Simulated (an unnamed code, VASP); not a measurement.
## One calculation of SiC, two programs

```
Si C
1.0
     3.00368    0.00000    0.00000
    -1.50184    2.60127    0.00000
     0.00000    0.00000    5.19307
Si C
2 2
Direct
  0.33333 0.66667 0.00460
  0.66667 0.33333 0.50460
  0.33333 0.66667 0.35049
  0.66667 0.33333 0.85049
```

Alike in both runs: task single point; functional LDA; k mesh 12 × 12 × 6; occupations gaussian, width 0.05 eV; no spin polarisation.

|  | VASP | unnamed code |
| --- | --- | --- |
| version | VASP 6.6.1 | unnamed code |
| potentials or method | VASP PAW LDA potentials, release 64 (Si, C), cutoff 520 eV | scalar-relativistic, plane waves, PAW |
| valence electrons in the cell | 16 | 16 |

|  | VASP | unnamed code | unnamed code less VASP |
| --- | --- | --- | --- |
| gap on the k mesh at the Fermi level (eV) | 0.73 | 0.74 | +0.017 |
| least direct gap on the mesh (eV) | 3.83 | 3.84 | +0.012 |
| pressure (GPa) | 0.5 | 0.1 | -0.39 |
| traceless stress, the component that is largest in VASP (GPa) | -8.41 | -8.39 | +0.021 |
| rms of the force components (eV/Å) | 1.623 | 1.625 | +0.0025 |

LDA's correlation is that of Perdew and Zunger in VASP and of Perdew and Wang (1992) in the unnamed code. Atom by atom the forces differ by 0.002 eV/Å (rms over components).

Run times:

|  | VASP | unnamed code |
| --- | --- | --- |
| wall time | not given | 9.4 s |
| run on | 1 core | 1 thread |
| processor | Intel Xeon 6975P-C | Arm Neoverse N1 |
| launch command | `mpirun -np 1 vasp_std > vasp.out` | `dft run input.yaml --threads 1 --pin off --max-ram 2048MiB --backend cpu --events-out ev --progress --plain --runs-dir out` |

Each run was timed once on a host shared with other jobs, which can slow it. A time includes anything else that the run computed. The unnamed code was a development build. These times show the scale of the cost.
